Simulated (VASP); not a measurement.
# KCaYZn2P2S2 (an interface model) in VASP: a series of runs, part 2 of 2

VASP 6.6.1.

## 4. Single point, LDA

Input file INCAR:

```
SYSTEM = KCaYZn2P2S2
ALGO = Normal ; EDIFF = 1E-6
ENCUT = 400 ; GGA = CA
GGA_COMPAT = .FALSE. ; ISIF = 2
ISMEAR = -1 ; LASPH = .TRUE.
LCHARG = .FALSE. ; LREAL = .FALSE.
LWAVE = .FALSE. ; NBANDS = 48
NELM = 120 ; PREC = Accurate
SIGMA = 0.1
```

Input file KPOINTS:

```
k-points
0
G
  2 4 2
  0 0 0
```

Input file POSCAR:

```
KCaYZn2P2S2
1.0
    7.7980190000      0.0143270000     -0.0258250000
    0.0074580000      4.0876060000     -0.0145190000
   -0.0244270000     -0.0263830000      7.4128310000
Zn P Ca Y K S
2 2 1 1 1 2
Direct
    0.1511777964      0.4093356305      0.1178676960
    0.9144312109      0.8610166268      0.1811691493
    0.8449931797      0.3478156676      0.1506889722
    0.2788580512      0.9019376593      0.1042711944
    0.5156306940      0.2871758323      0.2680929416
    0.3095761274      0.8235190701      0.7579042982
    0.8327916081      0.9865335569      0.8008904188
    0.1436488593      0.3064989528      0.5979613983
    0.5784861206      0.4330023499      0.6497355956
```

Potentials or basis: VASP PAW LDA potentials, release 64 (Zn, P, Ca_sv, Y_sv, K_sv, S).

Launch:

```
cat potpaw_LDA.64/Zn/POTCAR potpaw_LDA.64/P/POTCAR potpaw_LDA.64/Ca_sv/POTCAR potpaw_LDA.64/Y_sv/POTCAR potpaw_LDA.64/K_sv/POTCAR potpaw_LDA.64/S/POTCAR > POTCAR
mpirun -np 1 vasp_std > vasp.out
```

OUTCAR:

```text
SYSTEM = KCaYZn2P2S2
   EDIFF = 1E-6
   ENCUT = 400
   GGA = CA
   ISIF = 2
   ISMEAR = -1
   LASPH = .TRUE.
   LREAL = .FALSE.
   NELM = 120
   PREC = Accurate

 ion  position               nearest neighbor table
   1  0.151  0.409  0.118-   4 2.25   4 2.30   3 2.42   2 2.65   2 2.95   5 3.09   6 3.41
   2  0.914  0.861  0.181-   3 2.07   3 2.18   1 2.65   4 2.91   7 2.93   1 2.95
   3  0.845  0.348  0.151-   2 2.07   2 2.18   1 2.42   5 2.73   7 2.98
   4  0.279  0.902  0.104-   1 2.25   1 2.30   6 2.60   5 2.71   2 2.91
   5  0.516  0.287  0.268-   4 2.71   3 2.73   9 2.93   1 3.09
   6  0.310  0.824  0.758-   4 2.60   8 2.64   8 2.74   9 2.75   9 3.37   1 3.41   7 3.79
   7  0.833  0.987  0.801-   9 2.91   2 2.93   3 2.98   8 3.15   9 3.21   6 3.79
   8  0.144  0.306  0.598-   6 2.64   6 2.74   7 3.15
   9  0.578  0.433  0.650-   6 2.75   7 2.91   5 2.93   7 3.21   6 3.37

  LATTYP: Found a triclinic cell.
 ALAT       =     8.7911643331
 B/A-ratio  =     1.2198217076
 C/A-ratio  =     0.4649712409
 COS(alpha) =     0.0022483855
 COS(beta)  =     0.4617127081
 COS(gamma) =     0.6420287678

  Lattice vectors:

 A1 = (   7.7905610000,  -4.0732790000,  -0.0113060000)
 A2 = (   7.7735920000,  -0.0120560000,   7.3870060000)
 A3 = (  -0.0074580000,  -4.0876060000,   0.0145190000)

Analysis of symmetry for initial positions (statically):
=====================================================================
 Subroutine PRICEL returns:
 Original cell was already a primitive cell.

 Routine SETGRP: Setting up the symmetry group for a
 triclinic supercell.

 Subroutine GETGRP returns: Found  1 space group operations
 (whereof  1 operations were pure point group operations)
 out of a pool of  2 trial point group operations.

The static configuration has the point symmetry C_1 .

Analysis of symmetry for dynamics (positions and initial velocities):
[... 137 lines left out ...]
   GGA     = CA    functional components
   LHFCALC =     F    Hartree Fock is set to
   AEXX    =    0.0000 exact exchange contribution
   IVDW    =     0    specifies the selected vdW correction
   LEPSILON=     F    determine dielectric tensor
   LRPA    =     F    only Hartree local field effects (RPA)
 non-spin polarized calculation
  energy-cutoff  :      400.00
  volume of cell :      236.28
 maximum number of plane-waves:      4322
 NGX is ok and might be reduce to    54
   NGX = 25   NGY = 13   NGZ = 25

 number of electron      75.9999984 magnetization

 Free energy of the ion-electron system (eV)
  ---------------------------------------------------
  ext. energy  EPLUGINS =         0.00000000
  ---------------------------------------------------
  free energy    TOTEN  =       -41.91258424 eV

  energy without entropy =      -41.89489531  energy(sigma->0) =      -41.90373977

 E-fermi :   2.0501     XC(G=0):  -8.9751

 val. band max:        1.7369521548   @ k =   0.0000   0.0000   0.0000
 cond. band min:       2.3251875566   @ k =   0.0000   0.0000   0.0000
 fundamental gap:      0.5882354018
 Fermi energy:         2.0500981705

 k-point     1 :       0.0000    0.0000    0.0000
  band No.  band energies     occupation
      1     -40.0169      2.00000
      2     -38.8956      2.00000
      3     -27.2365      2.00000
      4     -20.2759      2.00000
      5     -20.2590      2.00000
      6     -20.2134      2.00000
[... 601 lines left out ...]
     47       5.8670      0.00000
     48       6.1420      0.00000

------------------------ aborting loop because EDIFF is reached ----------------------------------------

  FORCE on cell =-STRESS in cart. coord.  units (eV):
  Direction    XX          YY          ZZ          XY          YZ          ZX
  --------------------------------------------------------------------------------------
  -------------------------------------------------------------------------------------
  Total        0.0449335     -3.0615027     -1.0562650     -0.6272546      0.0218205      0.8221869
  in kB        0.3046879    -20.7596241     -7.1623862     -4.2533258      0.1479616      5.5751348
  external PRESSURE =      -9.2057741 kB  Pullay stress =       0.0000000 kB

 VOLUME and BASIS-vectors are now :
 -----------------------------------------------------------------------------
  energy-cutoff  :      400.00
  volume of cell :      236.28
      direct lattice vectors                 reciprocal lattice vectors
     7.798019000  0.014327000 -0.025825000     0.128239521 -0.000232480  0.000421752
     0.007458000  4.087606000 -0.014519000    -0.000446600  0.244645876  0.000869247
    -0.024427000 -0.026383000  7.412831000     0.000445889  0.000478361  0.134904399

 POSITION                                       TOTAL-FORCE (eV/Angst)
 -----------------------------------------------------------------------------------
      1.17906      1.67226      0.86389        -0.894282     -0.383715      0.183756
      7.13275      3.52782      1.30686         1.075054     -1.259738      1.228413
      6.58819      1.42986      1.09016        -0.577028      1.598731     -0.311230
      2.17872      3.68801      0.75265         0.402638     -0.389046      0.897876
      4.01649      1.17418      1.96984        -0.030786      0.665774      1.414889
      2.40171      3.35066      5.59826         0.896428     -0.285260     -2.821936
      6.48192      4.02336      5.90104        -0.141857     -0.384289     -1.236292
      1.10786      1.23913      4.42443         0.106618      0.210083      0.818595
      4.49840      1.76109      4.79515        -0.836785      0.227459     -0.174071
 -----------------------------------------------------------------------------------
    total drift:                                0.000757     -0.000422     -0.004488

  FREE ENERGIE OF THE ION-ELECTRON SYSTEM (eV)
  ---------------------------------------------------
  free  energy   TOTEN  =       -41.9125842385 eV

  energy  without entropy=      -41.8948953088  energy(sigma->0) =      -41.90373977
```

OSZICAR:

```text
N       E                     dE             d eps       ncg     rms          rms(c)
DAV:   1     0.572418170320E+03    0.57242E+03   -0.29730E+04  1152   0.131E+03
DAV:   2     0.269878706863E+02   -0.54543E+03   -0.52567E+03  1176   0.378E+02
DAV:   3    -0.425186563086E+02   -0.69507E+02   -0.67862E+02  1624   0.124E+02
DAV:   4    -0.463866927545E+02   -0.38680E+01   -0.38530E+01  1840   0.254E+01
DAV:   5    -0.465950902271E+02   -0.20840E+00   -0.20822E+00  1816   0.460E+00    0.295E+01
DAV:   6    -0.421267976421E+02    0.44683E+01   -0.13113E+01  1592   0.410E+01    0.223E+01
DAV:   7    -0.420286543965E+02    0.98143E-01   -0.66173E+00  1488   0.127E+01    0.969E+00
DAV:   8    -0.419156561553E+02    0.11300E+00   -0.93566E-01  1464   0.633E+00    0.131E+00
DAV:   9    -0.419122896109E+02    0.33665E-02   -0.90761E-02  1640   0.413E+00    0.675E-01
DAV:  10    -0.419127212693E+02   -0.43166E-03   -0.16510E-02  1768   0.107E+00    0.341E-01
DAV:  11    -0.419126078042E+02    0.11347E-03   -0.27718E-03  1688   0.373E-01    0.935E-02
DAV:  12    -0.419125755792E+02    0.32225E-04   -0.41531E-04  1680   0.284E-01    0.458E-02
DAV:  13    -0.419125807302E+02   -0.51510E-05   -0.89661E-05  1624   0.115E-01    0.228E-02
DAV:  14    -0.419125839140E+02   -0.31838E-05   -0.23277E-05  1568   0.213E-02    0.888E-03
DAV:  15    -0.419125842385E+02   -0.32449E-06   -0.26332E-06  1136   0.989E-03
   1 F= -.41912584E+02 E0= -.41903740E+02  d E =-.176889E-01
```

stdout:

```text
POSCAR found type information on POSCAR ZnP CaY K S
 POSCAR found :  6 types and       9 ions
 scaLAPACK will be used
 LDA part: xc-table for (Slater(with rela. corr.)+CA(PZ))
 , standard interpolation
 POSCAR, INCAR and KPOINTS ok, starting setup
 FFT: planning ... GRIDC
 FFT: planning ... GRID_SOFT
 FFT: planning ... GRID
 WAVECAR not read
 entering main loop
```

Run time: 4 min. Hardware: 1 thread of Intel Xeon (Emerald Rapids), shared host; peak memory 0.29 GiB.

Results:

```
Free energy            : -41.9126 eV
Pressure               : -0.9 GPa
Largest force          : 2.975 eV/Å
Band gap on the k mesh : 0.59 eV
```

Forces in eV/Å, atoms in the order of the input:
```
Zn  -0.894 -0.384  0.184
Zn   1.075 -1.260  1.228
P   -0.577  1.599 -0.311
P    0.403 -0.389  0.898
Ca  -0.031  0.666  1.415
Y    0.896 -0.285 -2.822
K   -0.142 -0.384 -1.236
S    0.107  0.210  0.819
S   -0.837  0.227 -0.174
```

Levels at points of the mesh, in eV from the valence-band top:
```tsv
k point	band 35	band 36	band 37	band 38	band 39	band 40	band 41	band 42
(0.00, 0.00, 0.00)	-1.14	-0.95	-0.73	0.00	0.59	1.06	1.83	2.33
(0.50, 0.00, 0.00)	-1.17	-0.97	-0.81	-0.33	0.66	1.36	2.18	2.60
(0.00, 0.50, 0.00)	-1.44	-1.31	-0.44	-0.24	1.55	1.72	2.31	2.47
(0.50, 0.50, 0.00)	-1.43	-1.26	-0.46	-0.43	1.19	1.58	2.00	2.27
(0.00, 0.00, 0.50)	-1.15	-0.78	-0.59	-0.02	0.61	1.46	1.71	2.36
(0.50, 0.00, 0.50)	-1.20	-0.85	-0.71	-0.16	0.77	1.33	2.11	2.49
(0.00, 0.50, 0.50)	-1.19	-1.09	-0.78	-0.18	1.19	1.77	2.12	2.39
(0.50, 0.50, 0.50)	-1.20	-1.09	-0.85	-0.27	0.95	1.17	1.71	2.45
```

Caveat: the k points lie up to 0.42 Å⁻¹ apart.

## 5. The runs side by side

| cell | gap on the mesh (eV) | pressure (GPa) | largest force (eV/Å) |
| --- | --- | --- | --- |
| as given, atomic positions A | 0.56 | -1.3 | 3.28 |
| as given, atomic positions B | 1.09 | -1.9 | 3.46 |
| as given, atomic positions C | 0.59 | -0.9 | 2.97 |

Alike in all rows: task single point; level LDA; potentials or basis VASP PAW LDA potentials, release 64 (Zn, P, Ca_sv, Y_sv, K_sv, S); no spin polarisation; k mesh 2 × 4 × 2; cutoff (eV) 400; smearing fermi-dirac 0.1 eV.

Caveats: all runs use coarse meshes.

Total energies depend on the potentials used, so only differences within one code and one set of settings carry meaning.
